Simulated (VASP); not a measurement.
# SiGe in VASP: further runs, part 2 of 2

VASP 6.6.1. Earlier steps stand in the parts before.

## (3) Single point, LDA

This run uses another cell than the first one.

Contents of INCAR:

```
SYSTEM = SiGe
PREC = Accurate ; ENCUT = 410
EDIFF = 1E-6 ; ISMEAR = 0
SIGMA = 0.1 ; LREAL = .False.
LASPH = .True. ; NELM = 120
ALGO = Normal ; ISIF = 2
LWAVE = .False. ; LCHARG = .False.
LDIPOL = .True. ; IDIPOL = 3
DIPOL = 0.5 0.5 0.500 ; NBANDS = 16
GGA_COMPAT = .False. ; NELMDL = -8
```

Contents of KPOINTS:

```
Automatic mesh
0
Gamma
  12 12 1
  0 0 0
```

Contents of POSCAR:

```
SiGe
1.0
    3.6810000000      0.0000000000      0.0000000000
   -1.8405000000      3.1878395113      0.0000000000
    0.0000000000      0.0000000000     28.0000000000
Si Ge
1 1
Direct
    0.3333333333      0.6666666667      0.5153035714
    0.6666666667      0.3333333333      0.4846964286
```

Potentials or basis: VASP PAW LDA potentials, release 64 (Si, Ge_d).

On the command line:

```console
cat potpaw_LDA.64/Si/POTCAR potpaw_LDA.64/Ge_d/POTCAR > POTCAR
mpirun -np 1 vasp_std > vasp.out
```

OUTCAR:

```text
SYSTEM = SiGe
   PREC = Accurate
   ENCUT = 410
   EDIFF = 1E-6
   ISMEAR = 0
   LREAL = .False.
   LASPH = .True.
   NELM = 120
   ISIF = 2
   NELMDL = -8

 ion  position               nearest neighbor table
   1  0.333  0.667  0.515-   2 2.29   2 2.29   2 2.29
   2  0.667  0.333  0.485-   1 2.29   1 2.29   1 2.29

  LATTYP: Found a hexagonal cell.
 ALAT       =     3.6810000000
 C/A-ratio  =     7.6066286335

  Lattice vectors:

 A1 = (   3.6810000000,   0.0000000000,   0.0000000000)
 A2 = (  -1.8405000000,   3.1878395113,   0.0000000000)
 A3 = (   0.0000000000,   0.0000000000,  28.0000000000)

Analysis of symmetry for initial positions (statically):
=====================================================================
 Subroutine PRICEL returns:
 Original cell was already a primitive cell.

 Routine SETGRP: Setting up the symmetry group for a
 hexagonal supercell.

 Subroutine GETGRP returns: Found  6 space group operations
 (whereof  6 operations were pure point group operations)
 out of a pool of 24 trial point group operations.

The static configuration has the point symmetry C_3v.

Analysis of symmetry for dynamics (positions and initial velocities):
=====================================================================
 Subroutine PRICEL returns:
 Original cell was already a primitive cell.

 Routine SETGRP: Setting up the symmetry group for a
 hexagonal supercell.

 Subroutine GETGRP returns: Found  6 space group operations
 (whereof  6 operations were pure point group operations)
 out of a pool of 24 trial point group operations.

The dynamic configuration has the point symmetry C_3v.

 Subroutine INISYM returns: Found  6 space group operations
 (whereof  6 operations are pure point group operations),
 and found     1 'primitive' translations

----------------------------------------------------------------------------------------

                                     Primitive cell

  volume of cell :     328.5642

  direct lattice vectors                    reciprocal lattice vectors
     3.681000000  0.000000000  0.000000000     0.271665308  0.156846039  0.000000000
    -1.840500000  3.187839511  0.000000000     0.000000000  0.313692078  0.000000000
     0.000000000  0.000000000 28.000000000     0.000000000  0.000000000  0.035714286

  length of vectors
     3.681000000  3.681000000 28.000000000     0.313692078  0.313692078  0.035714286

  position of ions in fractional coordinates (direct lattice)
     0.333333333  0.666666667  0.515303571
     0.666666667  0.333333333  0.484696429

  ion indices of the primitive-cell ions
   primitive index   ion index
                 1           1
                 2           2

----------------------------------------------------------------------------------------

 KPOINTS: Automatic mesh

Automatic generation of k-mesh.
 Grid dimensions read from file:
 generate k-points for:   12   12    1

 Generating k-lattice:

  Cartesian coordinates                     Fractional coordinates (reciprocal lattice)
     0.022638776  0.013070503  0.000000000     0.083333333  0.000000000  0.000000000
     0.000000000  0.026141006  0.000000000     0.000000000  0.083333333  0.000000000
     0.000000000  0.000000000  0.035714286     0.000000000  0.000000000  1.000000000

  Length of vectors
     0.026141006  0.026141006  0.035714286

  Shift w.r.t. Gamma in fractional coordinates (k-lattice)
     0.000000000  0.000000000  0.000000000

 Subroutine IBZKPT returns following result:
 ===========================================

 Found     19 irreducible k-points:

 Following reciprocal coordinates:
            Coordinates               Weight
  0.000000  0.000000  0.000000      1.000000
  0.083333  0.000000  0.000000      6.000000
  0.166667 -0.000000  0.000000      6.000000
  0.250000 -0.000000  0.000000      6.000000
  0.333333  0.000000  0.000000      6.000000
  0.416667 -0.000000  0.000000      6.000000
[... 11 lines left out ...]
  0.333333  0.250000  0.000000     12.000000
  0.333333  0.333333  0.000000      2.000000
   k-points           NKPTS =     19   k-points in BZ     NKDIM =     19   number of bands    NBANDS=     16
   number of dos      NEDOS =    301   number of ions     NIONS =      2
   total plane-waves  NPLWV = 110592
   dimension x,y,z NGX =    24 NGY =   24 NGZ =  192
   dimension x,y,z NGXF=    48 NGYF=   48 NGZF=  384
   ions per type =               1   1
   NGX,Y,Z   is equivalent  to a cutoff of  10.84, 10.84, 11.40 a.u.
   NGXF,Y,Z  is equivalent  to a cutoff of  21.68, 21.68, 22.80 a.u.
 SYSTEM =  SiGe
   PREC   = accura    normal or accurate (medium, high low for compatibility)
   ISTART =      0    job   : 0-new  1-cont  2-samecut
   ICHARG =      2    charge: 1-file 2-atom 10-const
   ISPIN  =      1    spin polarized calculation?
   LNONCOLLINEAR =      F non collinear calculations
   LSORBIT =      F    spin-orbit coupling
   LASPH  =      T    aspherical Exc in radial PAW
   ENCUT  =  410.0 eV  30.13 Ry    5.49 a.u.   6.08  6.08 46.23*2*pi/ulx,y,z
   NELM   =    120;   NELMIN=  2; NELMDL= -8     # of ELM steps
   EDIFF  = 0.1E-05   stopping-criterion for ELM
   LREAL  =      F    real-space projection
   EDIFFG = 0.1E-04   stopping-criterion for IOM
   NSW    =      0    number of steps for IOM
   IBRION =     -1    ionic relax: 0-MD 1-quasi-New 2-CG
   NFREE  =      0    steps in history (QN), initial steepest desc. (CG)
   ISIF   =      2    stress and relaxation
   ISYM   =      2    0-nonsym 1-usesym 2-fastsym
   POTIM  = 0.5000    time-step for ionic-motion
   TEBEG  =    0.0;   TEEND  =   0.0 temperature during run
   PSTRESS=    0.0 pullay stress
   NELECT =      18.0000    total number of electrons
   NUPDOWN=      -1.0000    fix difference up-down
   EMIN   =  10.00;   EMAX   =-10.00  energy-range for DOS
   EFERMI =   0.00;   METHOD = LEGACY
   ISMEAR =     0;   SIGMA  =   0.10  broadening in eV -4-tet -1-fermi 0-gaus
   EFERMI_NEDOS =   21; number of points for ismear=-14 and -15
   IALGO  =     38    algorithm
   IMIX   =      4    mixing-type and parameters
     AMIX     =   0.40;   BMIX     =  1.00
     AMIX_MAG =   1.60;   BMIX_MAG =  1.00
  volume/ion in A,a.u.               =     164.28      1108.63
  Fermi-wavevector in a.u.,A,eV,Ry     =   0.621764  1.174964  5.259883  0.386590
  Thomas-Fermi vector in A             =   1.681383
   LORBIT       =      0    0 simple, 1 ext, 2 COOP (PROOUT), +10 PAW based schemes
   GGA     = CA    functional components
   LHFCALC =     F    Hartree Fock is set to
   AEXX    =    0.0000 exact exchange contribution
   IVDW    =     0    specifies the selected vdW correction
   LEPSILON=     F    determine dielectric tensor
   LRPA    =     F    only Hartree local field effects (RPA)
 non-spin polarized calculation
 Gauss-broadening in eV      SIGMA  =   0.10
  energy-cutoff  :      410.00
  volume of cell :      328.56
 maximum number of plane-waves:      6270
   NGX = 13   NGY = 13   NGZ = 93

 number of electron      17.9999988 magnetization

 dipolmoment           0.000000      0.000000     -0.000832 electrons x Angstroem

 Free energy of the ion-electron system (eV)
  ---------------------------------------------------
  ext. energy  EPLUGINS =         0.00000000
  ---------------------------------------------------
  free energy    TOTEN  =        -9.51054003 eV

  energy without entropy =       -9.50764507  energy(sigma->0) =       -9.50909255

 E-fermi :  -3.1055     XC(G=0):  -1.7627

 val. band max:       -3.1857612334   @ k =   0.0833   0.0000   0.0000
 cond. band min:      -2.9888904322   @ k =   0.4167   0.1667   0.0000
 fundamental gap:      0.1968708012
 Fermi energy:        -3.1055299854

 k-point     1 :       0.0000    0.0000    0.0000
  band No.  band energies     occupation
      1     -27.4431      2.00000
      2     -27.4174      2.00000
      3     -27.4174      2.00000
      4     -27.3465      2.00000
      5     -27.3465      2.00000
      6     -14.8517      2.00000
[... 8 lines left out ...]
     15       1.1981      0.00000
     16       1.5734      0.00000
[... 324 lines left out ...]
 k-point    19 :       0.3333    0.3333    0.0000
  band No.  band energies     occupation
      1     -27.4312      2.00000
      2     -27.4247      2.00000
      3     -27.4206      2.00000
      4     -27.3412      2.00000
      5     -27.3364      2.00000
      6     -11.5485      2.00000
[... 8 lines left out ...]
     15       4.7397      0.00000
     16       5.4945      0.00000

------------------------ aborting loop because EDIFF is reached ----------------------------------------

 vacuum level on the upper side and lower side of the slab       (xc-potential included)        -0.016        -0.003

  FORCE on cell =-STRESS in cart. coord.  units (eV):
  Direction    XX          YY          ZZ          XY          YZ          ZX
  --------------------------------------------------------------------------------------
  -------------------------------------------------------------------------------------
  Total        2.3694141      2.3694141     -0.6667359      0.0000000      0.0000000      0.0000000
  in kB       11.5539706     11.5539706     -3.2512035      0.0000000      0.0000000      0.0000000
  external PRESSURE =       6.6189126 kB  Pullay stress =       0.0000000 kB

 VOLUME and BASIS-vectors are now :
 -----------------------------------------------------------------------------
  energy-cutoff  :      410.00
  volume of cell :      328.56
      direct lattice vectors                 reciprocal lattice vectors
     3.681000000  0.000000000  0.000000000     0.271665308  0.156846039  0.000000000
    -1.840500000  3.187839511  0.000000000     0.000000000  0.313692078  0.000000000
     0.000000000  0.000000000 28.000000000     0.000000000  0.000000000  0.035714286

 POSITION                                       TOTAL-FORCE (eV/Angst)
 -----------------------------------------------------------------------------------
     -0.00000      2.12523     14.42850        -0.000000      0.000000     -0.710006
      1.84050      1.06261     13.57150         0.000000     -0.000000      0.710006
 -----------------------------------------------------------------------------------
    total drift:                               -0.000001      0.000001     -0.001149

  FREE ENERGIE OF THE ION-ELECTRON SYSTEM (eV)
  ---------------------------------------------------
  free  energy   TOTEN  =        -9.5105400331 eV

  energy  without entropy=       -9.5076450696  energy(sigma->0) =       -9.50909255

 vacuum level on the upper side and lower side of the slab         1.201         1.213
```

OSZICAR:

```text
N       E                     dE             d eps       ncg     rms          rms(c)
DAV:   1     0.808316633020E+02    0.80832E+02   -0.74503E+03   744   0.778E+02
DAV:   2    -0.190861646673E+01   -0.82740E+02   -0.80280E+02   736   0.182E+02
DAV:   3    -0.970060192383E+01   -0.77920E+01   -0.77715E+01   808   0.693E+01
[... 18 lines left out ...]
DAV:  22    -0.951052791973E+01   -0.28212E-04   -0.15367E-06   640   0.399E-03    0.817E-04
DAV:  23    -0.951053318692E+01   -0.52672E-05   -0.48440E-08   608   0.210E-03    0.385E-04
DAV:  24    -0.951053833645E+01   -0.51495E-05   -0.11558E-07   536   0.116E-03    0.382E-04
DAV:  25    -0.951053984161E+01   -0.15052E-05   -0.17693E-08   576   0.120E-03    0.564E-05
DAV:  26    -0.951054003314E+01   -0.19154E-06   -0.15103E-09   592   0.376E-04
   1 F= -.95105400E+01 E0= -.95090926E+01  d E =-.289496E-02
```

stdout:

```text
POSCAR found type information on POSCAR SiGe
 POSCAR found :  2 types and       2 ions
 scaLAPACK will be used
 LDA part: xc-table for (Slater(with rela. corr.)+CA(PZ))
 , standard interpolation
 POSCAR, INCAR and KPOINTS ok, starting setup
 FFT: planning ... GRIDC
 FFT: planning ... GRID_SOFT
 FFT: planning ... GRID
 WAVECAR not read
 entering main loop
```

Wall time 93 s (1 thread of Intel Xeon 8481C, shared host); peak memory 0.29 GiB.

Results:

```
Free energy            : -9.5105 eV
Largest force          : 0.710 eV/Å
Band gap on the k mesh : zero (bands 9 and 10 overlap by 0.48 eV)
```

Forces on the atoms (eV/Å):
```
Si   0.000  0.000 -0.710
Ge   0.000  0.000  0.710
```

## (4) Single point, LDA

This run uses another cell than the first one.

Contents of INCAR:

```
SYSTEM = SiGe
PREC = Accurate
ENCUT = 410
EDIFF = 1E-6
ISMEAR = 0
SIGMA = 0.1
LREAL = .FALSE.
LASPH = .TRUE.
NELM = 120
ALGO = Normal
ISIF = 2
LWAVE = .FALSE.
LCHARG = .FALSE.
LDIPOL = .TRUE.
IDIPOL = 3
DIPOL = 0.5 0.5 0.500
NBANDS = 16
GGA_COMPAT = .FALSE.
NELMDL = -8
```

Contents of KPOINTS:

```
Automatic mesh
0
G
  12 12 1
  0 0 0
```

Contents of POSCAR:

```
SiGe
1.0
    3.7810000000      0.0000000000      0.0000000000
   -1.8905000000      3.2744420517      0.0000000000
    0.0000000000      0.0000000000     28.0000000000
Si Ge
1 1
Direct
    0.3333333333      0.6666666667      0.5101964286
    0.6666666667      0.3333333333      0.4898035714
```

On the command line:

```console
cat potpaw_LDA.64/Si/POTCAR potpaw_LDA.64/Ge_d/POTCAR > POTCAR
mpirun -np 1 vasp_std > vasp.out
```

It took 2.4 min on 1 thread of Intel Xeon (Emerald Rapids), shared host; peak memory 0.33 GiB.

The run converged. Its results:

```
Free energy            : -9.7072 eV
Largest force          : 0.122 eV/Å
Band gap on the k mesh : 0.05 eV
```

Forces in eV/Å, atoms in the order of the input:
```
Si   0.000  0.000  0.122
Ge   0.000  0.000 -0.122
```

Levels at points of the mesh, in eV from the valence-band top:
| k point | band 6 | band 7 | band 8 | band 9 | band 10 | band 11 | band 12 | band 13 |
| --- | --- | --- | --- | --- | --- | --- | --- | --- |
| (0.00, 0.00, 0.00) | -11.77 | -3.50 | -0.64 | -0.64 | 2.02 | 2.45 | 3.77 | 3.77 |
| (0.50, 0.00, 0.00) | -9.43 | -7.43 | -2.34 | -1.12 | 0.66 | 1.58 | 5.63 | 6.53 |

Caveat: semilocal functionals underestimate gaps, and a narrow one can read as zero.

## (5) The runs side by side

```tsv
cell	gap on the mesh (eV)	largest force (eV/Å)
a = 3.831, b = 3.831, c = 28.000 Å, angles 90.0, 90.0, 120.0°, 2 atoms, atomic positions A	none	1.14
a = 3.681, b = 3.681, c = 28.000 Å, angles 90.0, 90.0, 120.0°, 2 atoms, atomic positions A	none	0.71
a = 3.781, b = 3.781, c = 28.000 Å, angles 90.0, 90.0, 120.0°, 2 atoms, atomic positions B	0.05	0.12
```

Alike in all rows: task single point; level LDA; potentials or basis VASP PAW LDA potentials, release 64 (Si, Ge_d); no spin polarisation; k mesh 12 × 12 × 1; cutoff (eV) 410; smearing gaussian 0.1 eV.

Caveats: semilocal functionals underestimate gaps, and a narrow one can read as zero (at least some runs).

Absolute energies hang on the potentials; compare differences alone.

The gap in the log of VASP goes by the Fermi energy; the results here count the filled bands.